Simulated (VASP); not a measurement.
# AlSi16Ni16 (a cell with a defect): single point with PBE

AlSi16Ni16 (a cell with a defect):

```
CELL_PARAMETERS angstrom
-5.13841 3.39706 5.59850
5.13841 -3.39706 5.59850
5.13841 3.39706 -5.59850
ATOMIC_POSITIONS crystal
Si 0.16619 0.20568 0.79210
Si 0.14740 0.71354 0.23423
Si 0.66318 0.20596 0.28875
Si 0.72892 0.71439 0.81528
Si 0.33333 0.29878 0.21551
Si 0.31615 0.81277 0.74676
Si 0.82743 0.28959 0.71264
Si 0.83440 0.79424 0.20918
Si 0.33928 0.11436 0.54842
Si 0.33686 0.62006 0.03219
Si 0.81519 0.11383 0.02427
Si 0.83678 0.61939 0.53197
Si 0.13833 0.33378 0.44497
Si 0.17027 0.88466 0.96459
Si 0.66422 0.38056 0.96497
Si 0.66932 0.89000 0.47119
Ni 0.46615 0.10200 0.88514
Ni 0.48021 0.60358 0.37235
Ni 0.95630 0.08806 0.38162
Ni 0.97503 0.58757 0.86204
Ni 0.02199 0.39764 0.11632
Ni 0.02030 0.90511 0.61342
Ni 0.53045 0.39758 0.62408
Ni 0.54186 0.90577 0.13525
Ni 0.02738 0.40365 0.62583
Ni 0.04355 0.93893 0.14587
Ni 0.53011 0.41049 0.12924
Ni 0.52503 0.90214 0.62575
Ni 0.46509 0.09065 0.37014
Ni 0.47541 0.59022 0.87495
Ni 0.97095 0.09034 0.87621
Ni 0.96433 0.59038 0.36377
Al 0.33015 0.60059 0.51988
```

* Program: VASP 6.6.1
* Task: single point
* Functional: PBE
* Potentials or basis: VASP PAW PBE potentials, release 64 (Si, Ni, Al)
* Cutoff: 520 eV
* k mesh: 3 × 2 × 3
* Occupations: methfessel-paxton, width 0.1 eV
* Spin: no spin polarisation
* Dipole correction: no
* Further INCAR settings: LREAL = Auto; ALGO = Normal; EDIFF = 1e-06; NBANDS = 136

| Property | Result |
| --- | --- |
| Pressure | 9.1 GPa |
| Largest force | 0.023 eV/Å |
| Band gap on the k mesh | zero (an odd number of electrons rules out a gap without spin polarisation) |

Forces on the atoms (eV/Å):
```
Si  -0.001  0.002  0.002
Si  -0.004  0.007 -0.012
Si  -0.002 -0.003  0.002
Si  -0.001 -0.005 -0.012
Si   0.000  0.000  0.010
Si   0.010  0.001  0.001
Si   0.002  0.003  0.006
Si  -0.002  0.001  0.001
Si   0.012 -0.004 -0.002
Si   0.007 -0.003 -0.012
Si   0.003  0.001 -0.004
Si   0.007  0.002 -0.011
Si  -0.007  0.005  0.005
Si  -0.016 -0.001  0.008
Si   0.004  0.001 -0.002
Si  -0.007 -0.001  0.006
Ni   0.018 -0.001  0.012
Ni   0.011 -0.003  0.013
Ni  -0.002 -0.001 -0.022
Ni   0.000  0.002  0.012
Ni  -0.018 -0.008  0.001
Ni  -0.005 -0.013 -0.006
Ni  -0.018  0.008  0.002
Ni  -0.003  0.015 -0.005
Ni   0.019  0.000  0.003
Ni   0.012  0.002  0.016
Ni   0.015  0.002 -0.002
Ni   0.004 -0.008  0.000
Ni  -0.013 -0.002 -0.005
Ni  -0.005 -0.002  0.002
Ni  -0.012  0.002 -0.006
Ni  -0.005  0.000  0.004
Al  -0.004  0.003 -0.003
```

Stress tensor (GPa, compression positive):
```
 8.53  0.06 -0.16
 0.06  9.45  0.05
-0.16  0.05  9.17
```

Levels at points of the mesh, in eV from the Fermi level:
| k point | band 110 | band 111 | band 112 | band 113 | band 114 | band 115 | band 116 | band 117 |
| --- | --- | --- | --- | --- | --- | --- | --- | --- |
| (0.00, 0.00, 0.00) | -0.99 | -0.28 | -0.17 | -0.02 | 0.14 | 0.20 | 0.32 | 0.39 |
| (0.00, 0.50, 0.00) | -0.60 | -0.27 | -0.24 | -0.15 | -0.08 | 0.03 | 0.26 | 0.55 |

It took 68 min on 1 thread of Intel Xeon 8259CL, with other jobs on the host, peak memory 0.75 GiB.

Caveat: the k points lie up to 0.41 Å⁻¹ apart, too coarse for converged energies and pressures of a metal; an odd number of electrons without spin polarisation forces a metal; a magnetic or distorted state may lie lower. Spin polarisation is off, so any magnetic state and its effect on volume and gap are missing.
